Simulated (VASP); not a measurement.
Crystal: CdHgS2.

```
Cd Hg S
1.0
     4.11094    0.00000    0.00000
     0.00000    4.11094    0.00000
     0.00000    0.00000    5.81375
Cd Hg S
1 1 2
Direct
  0.00000 0.00000 0.00000
  0.50000 0.50000 0.50000
  0.50000 0.00000 0.25000
  0.00000 0.50000 0.75000
```

```yaml
Program: VASP 6.6.1
Task: relaxation of cell and atoms
Functional: PBE
Potentials_or_basis: VASP PAW PBE potentials, release 64 (Cd_sv_GW, Hg_sv_GW, S)
Cutoff: 630 eV
k_mesh: 4 × 4 × 4
Occupations: gaussian, width 0.1 eV
Spin: no spin polarisation
```

At the start: pressure 4.5 GPa; volume 24.56 Å³/atom.

Task: How do energy, volume and symmetry change on relaxing?

Result: Over 6 steps the energy falls by 25.3 meV/atom and the volume is 26.41 Å³/atom (+7.5 %); space group P-4m2 (No. 115, to 0.1 Å) before and after.

Step by step:
| step | energy change (eV) | largest force (eV/Å) | pressure (GPa) | volume (Å³) |
| --- | --- | --- | --- | --- |
| 1 | 0.0000 | 0.2227 | 4.54 | 98.25 |
| 2 | -0.0866 | 0.0906 | -1.41 | 108.50 |
| 3 | -0.0994 | 0.1191 | -0.03 | 105.59 |
| 4 | -0.0994 | 0.1175 | -0.11 | 105.74 |
| 5 | -0.1005 | 0.0719 | -0.09 | 105.70 |
| 6 | -0.1013 | 0.0061 | -0.06 | 105.63 |

Final structure:
```
CELL_PARAMETERS angstrom
4.21823 0.00000 0.00000
0.00000 4.21823 0.00000
0.00000 0.00000 5.93622
ATOMIC_POSITIONS crystal
Cd 0.00000 0.00000 0.00000
Hg 0.50000 0.50000 0.50000
S 0.50000 0.00000 0.24607
S 0.00000 0.50000 0.75393
```

Run time: the PBE cell relaxation behind this (4 atoms in its input) took 12 min on one MPI rank of AMD EPYC 7571. The command was `mpirun -np 1 vasp_std > vasp.out`. The host was shared with other jobs.
